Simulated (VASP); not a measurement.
# Si2Ni in VASP: single point with PBE

Aim: the single point of Si2Ni with PBE.

Program: VASP 6.6.1. These are calculated values, not measurements. Logs are shortened: lines on timing, memory, paths and dates and some standing lists are left out, and cuts for length are marked.

### 1 The cell of the first run

The cell holds a slab with vacuum, 3 atoms: a = 4.074 Å, b = 4.074 Å, c = 24.771 Å, α = 90.00°, β = 90.00°, γ = 120.00°.

### 2 Single point, PBE

Input file INCAR:

```
SYSTEM = Si2Ni
PREC     = Accurate       ! precision mode
ENCUT    = 520            ! plane-wave cutoff, eV
EDIFF    = 1E-6           ! SCF threshold, eV
ISMEAR   = 1              ! smearing method
SIGMA    = 0.1            ! smearing width, eV
LREAL    = .FALSE.        ! projectors in reciprocal space
LASPH    = .TRUE.         ! aspherical terms in the spheres
NELM     = 120            ! most SCF steps
ALGO     = Normal         ! electronic algorithm
ISIF     = 2              ! what is computed and relaxed
LWAVE    = .FALSE.        ! write WAVECAR
LCHARG   = .TRUE.         ! write CHGCAR
LDIPOL   = .TRUE.       
IDIPOL   = 3            
DIPOL    = 0.5 0.5 0.728
GGA      = PE             ! functional
LELF     = .TRUE.         ! ELF
LVHAR    = .TRUE.       
LVACPOTAV= .TRUE.       
NBANDS   = 16             ! bands
GGA_COMPAT= .FALSE.      
NELMDL   = -8
```

Input file KPOINTS:

```
Automatic mesh
0
G
  9 9 1
  0 0 0
```

Input file POSCAR:

```
Si2Ni
1.0
    4.0740338996      0.0000000293      0.0000000000
   -2.0370169751      3.5282168383      0.0000000000
    0.0000000000      0.0000000000     24.7709477493
Si Ni
2 1
Direct
    0.0000000000      1.0000000000      0.7048196489
    0.3333333333      0.6666666667      0.7492688214
    0.6666666667      0.3333333333      0.7302727223
```

Potentials or basis: VASP PAW PBE potentials, release 64 (Si, Ni).

Run with:

```bash
$ cat potpaw_PBE.64/Si/POTCAR potpaw_PBE.64/Ni/POTCAR > POTCAR
$ mpirun -np 1 vasp_std > vasp.out
```

OUTCAR:

```text
SYSTEM = Si2Ni
   PREC = Accurate
   ENCUT = 520
   EDIFF = 1E-6
   ISMEAR = 1
   LREAL = .FALSE.
   LASPH = .TRUE.
   NELM = 120
   ISIF = 2
   GGA = PE
   NELMDL = -8

 ion  position               nearest neighbor table
   1  0.000  0.000  0.705-   3 2.44   3 2.44   3 2.44   2 2.60   2 2.60   2 2.60
   2  0.333  0.667  0.749-   3 2.40   3 2.40   3 2.40   1 2.60   1 2.60   1 2.60
   3  0.667  0.333  0.730-   2 2.40   2 2.40   2 2.40   1 2.44   1 2.44   1 2.44

  LATTYP: Found a hexagonal cell.
 ALAT       =     4.0740338996
 C/A-ratio  =     6.0802016772

  Lattice vectors:

 A1 = (   4.0740338996,   0.0000000293,   0.0000000000)
 A2 = (  -2.0370169751,   3.5282168383,   0.0000000000)
 A3 = (   0.0000000000,   0.0000000000,  24.7709477493)

Analysis of symmetry for initial positions (statically):
=====================================================================
 Subroutine PRICEL returns:
 Original cell was already a primitive cell.

 Routine SETGRP: Setting up the symmetry group for a
 hexagonal supercell.

 Subroutine GETGRP returns: Found  6 space group operations
 (whereof  6 operations were pure point group operations)
 out of a pool of 24 trial point group operations.

The static configuration has the point symmetry C_3v.

Analysis of symmetry for dynamics (positions and initial velocities):
=====================================================================
 Subroutine PRICEL returns:
 Original cell was already a primitive cell.

 Routine SETGRP: Setting up the symmetry group for a
 hexagonal supercell.

 Subroutine GETGRP returns: Found  6 space group operations
 (whereof  6 operations were pure point group operations)
 out of a pool of 24 trial point group operations.

The dynamic configuration has the point symmetry C_3v.

 Subroutine INISYM returns: Found  6 space group operations
 (whereof  6 operations are pure point group operations),
 and found     1 'primitive' translations

----------------------------------------------------------------------------------------

                                     Primitive cell

  volume of cell :     356.0595

  direct lattice vectors                    reciprocal lattice vectors
     4.074033900  0.000000029  0.000000000     0.245456965  0.141714647  0.000000000
    -2.037016975  3.528216838  0.000000000    -0.000000002  0.283429291  0.000000000
     0.000000000  0.000000000 24.770947749     0.000000000  0.000000000  0.040369872

  length of vectors
     4.074033900  4.074033900 24.770947749     0.283429291  0.283429291  0.040369872

  position of ions in fractional coordinates (direct lattice)
[... 76 lines left out ...]
   POTIM  = 0.5000    time-step for ionic-motion
   TEBEG  =    0.0;   TEEND  =   0.0 temperature during run
   PSTRESS=    0.0 pullay stress
   NELECT =      18.0000    total number of electrons
   NUPDOWN=      -1.0000    fix difference up-down
   EMIN   =  10.00;   EMAX   =-10.00  energy-range for DOS
   EFERMI =   0.00;   METHOD = LEGACY
   ISMEAR =     1;   SIGMA  =   0.10  broadening in eV -4-tet -1-fermi 0-gaus
   EFERMI_NEDOS =   21; number of points for ismear=-14 and -15
   IALGO  =     38    algorithm
   IMIX   =      4    mixing-type and parameters
     AMIX     =   0.40;   BMIX     =  1.00
     AMIX_MAG =   1.60;   BMIX_MAG =  1.00
  volume/ion in A,a.u.               =     118.69       800.94
  Fermi-wavevector in a.u.,A,eV,Ry     =   0.605329  1.143906  4.985490  0.366423
  Thomas-Fermi vector in A             =   1.659012
   LORBIT       =      0    0 simple, 1 ext, 2 COOP (PROOUT), +10 PAW based schemes
   GGA     = PE    functional components
   LHFCALC =     F    Hartree Fock is set to
   AEXX    =    0.0000 exact exchange contribution
   IVDW    =     0    specifies the selected vdW correction
   LEPSILON=     F    determine dielectric tensor
   LRPA    =     F    only Hartree local field effects (RPA)
 non-spin polarized calculation
 Methfessel and Paxton  Order N= 1 SIGMA  =   0.10
  energy-cutoff  :      520.00
  volume of cell :      356.06
 maximum number of plane-waves:      9643
   NGX = 15   NGY = 15   NGZ = 93

 dipolmoment           0.000000      0.000000     -0.000001 electrons x Angstroem

 number of electron      17.9999988 magnetization

 dipolmoment           0.000000      0.000000      0.004183 electrons x Angstroem

 Free energy of the ion-electron system (eV)
  ---------------------------------------------------
  ext. energy  EPLUGINS =         0.00000000
  ---------------------------------------------------
  free energy    TOTEN  =       -15.36148753 eV

  energy without entropy =      -15.36038099  energy(sigma->0) =      -15.36111868

 E-fermi :  -3.0104     XC(G=0):  -2.0433

 val. band max:       -3.0384366793   @ k =   0.4444   0.0000   0.0000
 cond. band min:      -2.8851315049   @ k =   0.3333   0.3333   0.0000
 fundamental gap:      0.1533051743
 Fermi energy:        -3.0103825788

 k-point     1 :       0.0000    0.0000    0.0000
  band No.  band energies     occupation
      1     -14.0150      2.00000
      2      -7.3958      2.00000
      3      -6.9146      2.00000
      4      -6.9146      2.00000
      5      -4.7789      2.00000
      6      -4.7597      2.00000
[... 205 lines left out ...]
      3      -8.3338      2.00000
      4      -5.7651      2.00000
      5      -5.6264      2.00000
      6      -5.2371      2.00000
[... 8 lines left out ...]
     15       2.9734      0.00000
     16       3.1056      0.00000

------------------------ aborting loop because EDIFF is reached ----------------------------------------

  FORCE on cell =-STRESS in cart. coord.  units (eV):
  Direction    XX          YY          ZZ          XY          YZ          ZX
  --------------------------------------------------------------------------------------
  -------------------------------------------------------------------------------------
  Total       -5.3875345     -5.3875345     -0.4731832     -0.0000000     -0.0000000     -0.0000000
  in kB      -24.2425395    -24.2425395     -2.1292047     -0.0000000     -0.0000000     -0.0000000
  external PRESSURE =     -16.8714279 kB  Pullay stress =       0.0000000 kB

 VOLUME and BASIS-vectors are now :
 -----------------------------------------------------------------------------
  energy-cutoff  :      520.00
  volume of cell :      356.06
      direct lattice vectors                 reciprocal lattice vectors
     4.074033900  0.000000029  0.000000000     0.245456965  0.141714647  0.000000000
    -2.037016975  3.528216838  0.000000000    -0.000000002  0.283429291  0.000000000
     0.000000000  0.000000000 24.770947749     0.000000000  0.000000000  0.040369872

 POSITION                                       TOTAL-FORCE (eV/Angst)
 -----------------------------------------------------------------------------------
      0.00000      0.00000     17.45905         0.000000     -0.000000      0.543620
     -0.00000      2.35214     18.56010         0.000000      0.000000     -0.266369
      2.03702      1.17607     18.08955        -0.000000      0.000000     -0.277251
 -----------------------------------------------------------------------------------
    total drift:                                0.000001     -0.000000     -0.000340

  FREE ENERGIE OF THE ION-ELECTRON SYSTEM (eV)
  ---------------------------------------------------
  free  energy   TOTEN  =       -15.3614875251 eV

  energy  without entropy=      -15.3603809882  energy(sigma->0) =      -15.36111868

 vacuum level on the upper side and lower side of the slab         1.665         1.613
```

Run time: 3.5 min. Hardware: 1 thread of Intel Xeon (Emerald Rapids), shared host; peak memory 0.45 GiB.

What came out:

```
Free energy            : -15.3615 eV
Largest force          : 0.544 eV/Å
Band gap on the k mesh : zero (bands 9 and 10 overlap by 1.19 eV)
```

Forces on the atoms (eV/Å):
```
Si   0.000  0.000  0.544
Si   0.000  0.000 -0.266
Ni   0.000  0.000 -0.277
```

Levels at points of the mesh, in eV from the Fermi level:
```
           k point  band 7  band 8  band 9  band 10  band 11  band 12
(0.00, 0.00, 0.00)   -1.75    0.98    1.12     1.12     1.39     1.67
```

Spin polarisation is off, so any magnetic state and its effect on volume and gap are missing.

The gap in the log of VASP goes by the Fermi energy; the results here count the filled bands.